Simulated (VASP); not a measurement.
Input of a VASP 6.6.1 run:

File INCAR:

```
  ALGO = Normal
  EDIFF = 1E-7
  ENCUT = 520
  GGA = PS
  ISIF = 2
  ISMEAR = -1
  ISPIN = 2
  LASPH = True
  LCHARG = False
  LORBIT = 11
  LREAL = Auto
  LWAVE = False
  MAGMOM = 0 0 0 0 0 0 0 0 0 0.429 0.429 0 0 0 0 0 0 0.429 0 0.429 0 0 0 0 0 0.429 0 0 0.429 0 0.429
  NBANDS = 88
  NELM = 150
  PREC = Accurate
  SIGMA = 0.05
```

Contents of KPOINTS:

```
Automatic mesh
0
Gamma
  2 2 2
  0.5 0.5 0.5
```

The input POSCAR:

```
C30O
1.0
    7.1076060000      0.0000000000      0.0000000000
    0.0000000000      7.1076060000      0.0000000000
    0.0000000000      0.0000000000      3.5538030000
C O
30 1
Direct
    0.9976750000      0.9953290000      0.9769850000
    0.9765400000      0.5025230000      0.0128520000
    0.5361250000      0.0377930000      0.0110820000
    0.1077410000      0.1070420000      0.2809630000
    0.1258130000      0.6128410000      0.2056090000
    0.6356340000      0.1334430000      0.2318900000
    0.2583920000      0.2621850000      0.9826510000
    0.2282130000      0.7265120000      0.0155160000
    0.7507390000      0.2302760000      0.9954020000
    0.7667220000      0.7635970000      0.0183850000
    0.3567190000      0.3983510000      0.2194330000
    0.3799510000      0.8777330000      0.2434310000
    0.8419410000      0.3359120000      0.2054820000
    0.8866680000      0.8669690000      0.2501040000
    0.2608440000      0.0271660000      0.4679780000
    0.2374130000      0.4869690000      0.4765340000
    0.7357290000      0.9981520000      0.5288520000
    0.7486860000      0.5254150000      0.5211680000
    0.3778100000      0.1323420000      0.7909900000
    0.3690830000      0.6085750000      0.7490030000
    0.8780790000      0.1448570000      0.7591330000
    0.8793910000      0.6321740000      0.7182040000
    0.9903850000      0.2725070000      0.5448100000
    0.0003780000      0.7366820000      0.4647760000
    0.5025660000      0.2411820000      0.5086560000
    0.5102690000      0.7564830000      0.4653700000
    0.1524140000      0.3629050000      0.7258660000
    0.0927550000      0.8864270000      0.7571890000
    0.6170490000      0.3529910000      0.7356990000
    0.6286000000      0.8780930000      0.7027430000
    0.5001210000      0.4796160000      0.9945330000
```

Potentials or basis: VASP PAW PBE potentials, release 64 (C, O).

Run with:

```console
$ cat potpaw_PBE.64/C/POTCAR potpaw_PBE.64/O/POTCAR > POTCAR
$ mpirun -np 1 vasp_std > vasp.out
```

**Question.** What does it give for the pressure?

**Answer.** 32.4 GPa.

**Question.** Predict the band gap on the k mesh.

**Answer.** 0.34 eV.

**Question.** What does it give for the largest force?

**Answer.** 24.566 eV/Å.

**Question.** Predict the net moment.

**Answer.** 1.98 μB per cell.

Stress tensor (GPa, compression positive):
```
32.25 15.32 -3.11
15.32 31.42  5.25
-3.11  5.25 33.51
```

Caveat: the k points lie up to 0.88 Å⁻¹ apart, too coarse for converged energies, forces and pressures; a moment this small can come from the mesh or the smearing; the PAW data sets were made with another functional, which shifts forces and pressure a little.

The PBEsol single point behind this (31 atoms in its input) took 4.3 min of wall time on one MPI rank of Intel Xeon Platinum 8259CL (Skylake/Cascade Lake). The host was shared with other jobs, which can slow a run.
